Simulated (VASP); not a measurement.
# BiTe in VASP: single point with PBE

Aim: the single point of BiTe with PBE.

All numbers are computed with VASP 6.6.1; they aren't measurements. Logs are shortened: lines on timing, memory, paths and dates and some standing lists are left out, and cuts for length are marked.

## Step 1: The cell of the first run

The cell holds a slab with vacuum, 4 atoms: a = 4.598 Å, b = 4.598 Å, c = 20.991 Å, α = 90.00°, β = 90.00°, γ = 90.00°.

## Step 2: Single point, PBE

INCAR

```
SYSTEM = BiTe
  PREC = Accurate
  ENCUT = 400
  EDIFF = 1E-6
  ISMEAR = 0
  SIGMA = 0.1
  LREAL = .FALSE.
  LASPH = .TRUE.
  NELM = 120
  ALGO = Normal
  ISIF = 2
  LWAVE = .FALSE.
  LCHARG = .FALSE.
  LDIPOL = .TRUE.
  IDIPOL = 3
  DIPOL = 0.5 0.5 0.261
  GGA = PE
  NBANDS = 29
  GGA_COMPAT = .FALSE.
  NELMDL = -8
```

KPOINTS

```
Automatic mesh
0
G
  6 6 1
  0 0 0
```

POSCAR

```
BiTe
1.0
    4.5978826485      0.0000000000      0.0000000000
    0.0000000000      4.5978826485      0.0000000000
    0.0000000000      0.0000000000     20.9910347787
Bi Te
2 2
Direct
    0.5000000000      0.5000000000      0.1905575424
    0.0000000000      0.0000000000      0.3330486016
    0.0000000000      0.0000000000      0.1905575424
    0.5000000000      0.5000000000      0.3312994782
```

Potentials or basis: VASP PAW PBE potentials, release 64 (Bi_d, Te).

Started as:

```bash
$ cat potpaw_PBE.64/Bi_d/POTCAR potpaw_PBE.64/Te/POTCAR > POTCAR
$ mpirun -np 1 vasp_std > vasp.out
```

OUTCAR:

```text
SYSTEM = BiTe
   PREC = Accurate
   ENCUT = 400
   EDIFF = 1E-6
   ISMEAR = 0
   LREAL = .FALSE.
   LASPH = .TRUE.
   NELM = 120
   ISIF = 2
   GGA = PE
   NELMDL = -8

 ion  position               nearest neighbor table
   1  0.500  0.500  0.191-   4 2.95   3 3.25   3 3.25   3 3.25   3 3.25
   2  0.000  0.000  0.333-   3 2.99   4 3.25   4 3.25   4 3.25   4 3.25
   3  0.000  0.000  0.191-   2 2.99   1 3.25   1 3.25   1 3.25   1 3.25
   4  0.500  0.500  0.331-   1 2.95   2 3.25   2 3.25   2 3.25   2 3.25

  LATTYP: Found a simple tetragonal cell.
 ALAT       =     4.5978826485
 C/A-ratio  =     4.5653698416

  Lattice vectors:

 A1 = (   4.5978826485,   0.0000000000,   0.0000000000)
 A2 = (   0.0000000000,   4.5978826485,   0.0000000000)
 A3 = (   0.0000000000,   0.0000000000,  20.9910347787)

Analysis of symmetry for initial positions (statically):
=====================================================================
 Subroutine PRICEL returns:
 Original cell was already a primitive cell.

 Routine SETGRP: Setting up the symmetry group for a
 simple tetragonal supercell.

 Subroutine GETGRP returns: Found  8 space group operations
 (whereof  8 operations were pure point group operations)
 out of a pool of 16 trial point group operations.

The static configuration has the point symmetry C_4v.

Analysis of symmetry for dynamics (positions and initial velocities):
=====================================================================
 Subroutine PRICEL returns:
 Original cell was already a primitive cell.

 Routine SETGRP: Setting up the symmetry group for a
 simple tetragonal supercell.

 Subroutine GETGRP returns: Found  8 space group operations
 (whereof  8 operations were pure point group operations)
 out of a pool of 16 trial point group operations.

The dynamic configuration has the point symmetry C_4v.

 Subroutine INISYM returns: Found  8 space group operations
 (whereof  8 operations are pure point group operations),
 and found     1 'primitive' translations

----------------------------------------------------------------------------------------

                                     Primitive cell

  volume of cell :     443.7615

  direct lattice vectors                    reciprocal lattice vectors
     4.597882648  0.000000000  0.000000000     0.217491414  0.000000000  0.000000000
[... 73 lines left out ...]
   ENCUT  =  400.0 eV  29.40 Ry    5.42 a.u.   7.50  7.50 34.23*2*pi/ulx,y,z
   NELM   =    120;   NELMIN=  2; NELMDL= -8     # of ELM steps
   EDIFF  = 0.1E-05   stopping-criterion for ELM
   LREAL  =      F    real-space projection
[... 7 lines left out ...]
   TEBEG  =    0.0;   TEEND  =   0.0 temperature during run
   PSTRESS=    0.0 pullay stress
   NELECT =      42.0000    total number of electrons
   NUPDOWN=      -1.0000    fix difference up-down
   EMIN   =  10.00;   EMAX   =-10.00  energy-range for DOS
   EFERMI =   0.00;   METHOD = LEGACY
   ISMEAR =     0;   SIGMA  =   0.10  broadening in eV -4-tet -1-fermi 0-gaus
   EFERMI_NEDOS =   21; number of points for ismear=-14 and -15
   IALGO  =     38    algorithm
   IMIX   =      4    mixing-type and parameters
     AMIX     =   0.40;   BMIX     =  1.00
     AMIX_MAG =   1.60;   BMIX_MAG =  1.00
  volume/ion in A,a.u.               =     110.94       748.66
  Fermi-wavevector in a.u.,A,eV,Ry     =   0.746062  1.409852  7.573112  0.556608
  Thomas-Fermi vector in A             =   1.841795
   LORBIT       =      0    0 simple, 1 ext, 2 COOP (PROOUT), +10 PAW based schemes
   GGA     = PE    functional components
   LHFCALC =     F    Hartree Fock is set to
   AEXX    =    0.0000 exact exchange contribution
   IVDW    =     0    specifies the selected vdW correction
   LEPSILON=     F    determine dielectric tensor
   LRPA    =     F    only Hartree local field effects (RPA)
 non-spin polarized calculation
 Gauss-broadening in eV      SIGMA  =   0.10
  energy-cutoff  :      400.00
  volume of cell :      443.76
 maximum number of plane-waves:      8133
 NGX is ok and might be reduce to    30

 dipolmoment           0.000000      0.000000      0.000177 electrons x Angstroem

 number of electron      42.0000028 magnetization

 dipolmoment           0.000000      0.000000     -0.001707 electrons x Angstroem

 Free energy of the ion-electron system (eV)
  ---------------------------------------------------
  ext. energy  EPLUGINS =         0.00000000
  ---------------------------------------------------
  free energy    TOTEN  =       -13.91691235 eV

  energy without entropy =      -13.90993308  energy(sigma->0) =      -13.91342271

 E-fermi :  -0.5796     XC(G=0):  -3.4892

 val. band max:       -0.6498693825   @ k =   0.3333   0.0000   0.0000
 cond. band min:      -0.4072958294   @ k =   0.3333   0.0000   0.0000
 fundamental gap:      0.2425735531
 Fermi energy:        -0.5796349245

 k-point     1 :       0.0000    0.0000    0.0000
  band No.  band energies     occupation
      1     -23.7668      2.00000
      2     -23.7513      2.00000
      3     -23.7301      2.00000
      4     -23.7301      2.00000
      5     -23.7204      2.00000
      6     -23.7204      2.00000
[... 309 lines left out ...]
     28       4.1231      0.00000
     29       4.9072      0.00000

------------------------ aborting loop because EDIFF is reached ----------------------------------------

 vacuum level on the upper side and lower side of the slab       (xc-potential included)        -0.162        -0.149

  FORCE on cell =-STRESS in cart. coord.  units (eV):
  Direction    XX          YY          ZZ          XY          YZ          ZX
  --------------------------------------------------------------------------------------
  -------------------------------------------------------------------------------------
  Total        0.5893038      0.5893038     -0.1113339      0.0000000      0.0000000      0.0000000
  in kB        2.1276502      2.1276502     -0.4019651      0.0000000      0.0000000      0.0000000
  external PRESSURE =       1.2844451 kB  Pullay stress =       0.0000000 kB

 VOLUME and BASIS-vectors are now :
 -----------------------------------------------------------------------------
  energy-cutoff  :      400.00
  volume of cell :      443.76
      direct lattice vectors                 reciprocal lattice vectors
     4.597882648  0.000000000  0.000000000     0.217491414  0.000000000  0.000000000
     0.000000000  4.597882648  0.000000000     0.000000000  0.217491414  0.000000000
     0.000000000  0.000000000 20.991034779     0.000000000  0.000000000  0.047639386

 POSITION                                       TOTAL-FORCE (eV/Angst)
 -----------------------------------------------------------------------------------
      2.29894      2.29894      4.00000         0.000000     -0.000000     -0.165973
      0.00000      0.00000      6.99103         0.000000     -0.000000     -0.010015
      0.00000      0.00000      4.00000        -0.000000      0.000000      0.183700
      2.29894      2.29894      6.95432         0.000000      0.000000     -0.007712
 -----------------------------------------------------------------------------------
    total drift:                                0.000000      0.000000     -0.001505

  FREE ENERGIE OF THE ION-ELECTRON SYSTEM (eV)
  ---------------------------------------------------
  free  energy   TOTEN  =       -13.9169123475 eV

  energy  without entropy=      -13.9099330802  energy(sigma->0) =      -13.91342271

 vacuum level on the upper side and lower side of the slab         3.080         3.094
```

OSZICAR:

```text
N       E                     dE             d eps       ncg     rms          rms(c)
DAV:   1     0.290312095699E+03    0.29031E+03   -0.16273E+04   764   0.922E+02
DAV:   2     0.114126400251E+02   -0.27890E+03   -0.27308E+03   718   0.263E+02
DAV:   3    -0.131637500122E+02   -0.24576E+02   -0.24426E+02   716   0.938E+01
[... 18 lines left out ...]
DAV:  22    -0.139169052781E+02   -0.58851E-05   -0.79273E-07   442   0.202E-03    0.320E-04
DAV:  23    -0.139169068853E+02   -0.16072E-05   -0.14765E-07   464   0.950E-04    0.617E-04
DAV:  24    -0.139169102697E+02   -0.33844E-05   -0.10423E-07   413   0.117E-03    0.628E-04
DAV:  25    -0.139169114652E+02   -0.11955E-05   -0.27603E-08   390   0.820E-04    0.276E-04
DAV:  26    -0.139169123475E+02   -0.88228E-06   -0.10678E-08   390   0.412E-04
   1 F= -.13916912E+02 E0= -.13913423E+02  d E =-.697927E-02
```

It took 2.8 min on 1 thread of Intel Xeon 8481C, shared host; peak memory 0.38 GiB.

Results:

```yaml
Free_energy: -13.9169 eV
Largest_force: 0.184 eV/Å
Band_gap_on_the_k_mesh: zero (bands 21 and 22 overlap by 1.65 eV)
```

Forces in eV/Å, atoms in the order of the input:
```
Bi   0.000  0.000 -0.166
Bi   0.000  0.000 -0.010
Te   0.000  0.000  0.184
Te   0.000  0.000 -0.008
```

Caveat: spin-orbit coupling is left out, which moves the levels of the heavy elements.

The gap in the log of VASP goes by the Fermi energy; the results here count the filled bands.